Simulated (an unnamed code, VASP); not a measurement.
# InP in VASP and in the unnamed code

File INCAR:

```
SYSTEM = InP
PREC = Accurate
ENCUT = 500
EDIFF = 1E-6
ISMEAR = 0
SIGMA = 0.05
LREAL = .FALSE.
LASPH = .TRUE.
NELM = 120
ALGO = Normal
ISIF = 2
LWAVE = .FALSE.
LCHARG = .TRUE.
LELF = .TRUE.
LVHAR = .TRUE.
NBANDS = 16
GGA_COMPAT = .FALSE.
```

File KPOINTS:

```
regular mesh
0
G
  4 4 4
  0 0 0
```

POSCAR

```
InP
1.0
    0.0512837500      2.9305000000      2.9305000000
    2.9817837500      0.0000000000      2.9817837500
    2.9305000000      2.9305000000      0.0512837500
In P
1 1
Direct
    0.0000000000      0.0000000000      0.0000000000
    0.7500000000      0.7500000000      0.7500000000
```

Input for the unnamed code:

```yaml
crystal:
  lattice:
    - [0.05128375, 2.9305, 2.9305]
    - [2.98178375, 0.0, 2.98178375]
    - [2.9305, 2.9305, 0.05128375]
  atoms:
    - { symbol: In, position: [0.0, 0.0, 0.0] }
    - { symbol: P, position: [0.75, 0.75, 0.75] }
basis:
  ecutwfc: 420
kpoints:
  mp_grid: { grid: [4, 4, 4] }
hamiltonian:
  xc: lda
scf:
  occupations: { method: gaussian, width: 0.05 }
output:
  forces: true
  stress: true
  eigenvalues: true
```

Change from the starting cell: strain +0.0350 x Voigt [0, 0, 0, 0, 1, 0], atoms carried along.

Alike in both runs: task single point; functional LDA; k mesh 4 × 4 × 4; occupations gaussian, width 0.05 eV; no spin polarisation.

|  | VASP | unnamed code |
| --- | --- | --- |
| version | VASP 6.6.1 | unnamed code |
| potentials or method | VASP PAW LDA potentials, release 64 (In_d, P), cutoff 500 eV | scalar-relativistic, plane waves, PAW |
| valence electrons in the cell | 18 | 18 |

The unnamed code gave:

| Quantity | Value |
| --- | --- |
| gap on the k mesh at the Fermi level (eV) | 0.40 |
| least direct gap on the mesh (eV) | 0.40 |
| pressure (GPa) | -0.9 |
| traceless stress, the component that is largest in VASP (GPa) | -2.34 |
| rms of the force components (eV/Å) | 0.151 |

**Question.** Which values does VASP return?

**Answer.** gap on the k mesh at the Fermi level (eV): 0.43; least direct gap on the mesh (eV): 0.43; pressure (GPa): -0.9; traceless stress, the component that is largest in VASP (GPa): -2.35; rms of the force components (eV/Å): 0.150.

LDA's correlation is that of Perdew and Zunger in VASP and of Perdew and Wang (1992) in the unnamed code. Atom by atom the forces differ by 0.000 eV/Å (rms over components).

The k mesh is coarse, so the values compare programs but aren't converged.

Run times:

|  | VASP | unnamed code |
| --- | --- | --- |
| wall time | not given | 4.2 s |
| run on | 1 core | 1 thread |
| processor | Intel Xeon 6975P-C (Granite Rapids) | Intel Xeon at 2.5 GHz (Skylake/Cascade Lake) |
| launch command | `mpirun -np 1 vasp_std > vasp.out` | `dft run input.yaml --threads 1 --pin off --max-ram 2560MiB --backend cpu --events-out ev --progress --plain --runs-dir out` |

Each time is that of a single run on a host shared with other jobs, which can slow it. A time includes anything else that the run computed. The unnamed code was a development build.
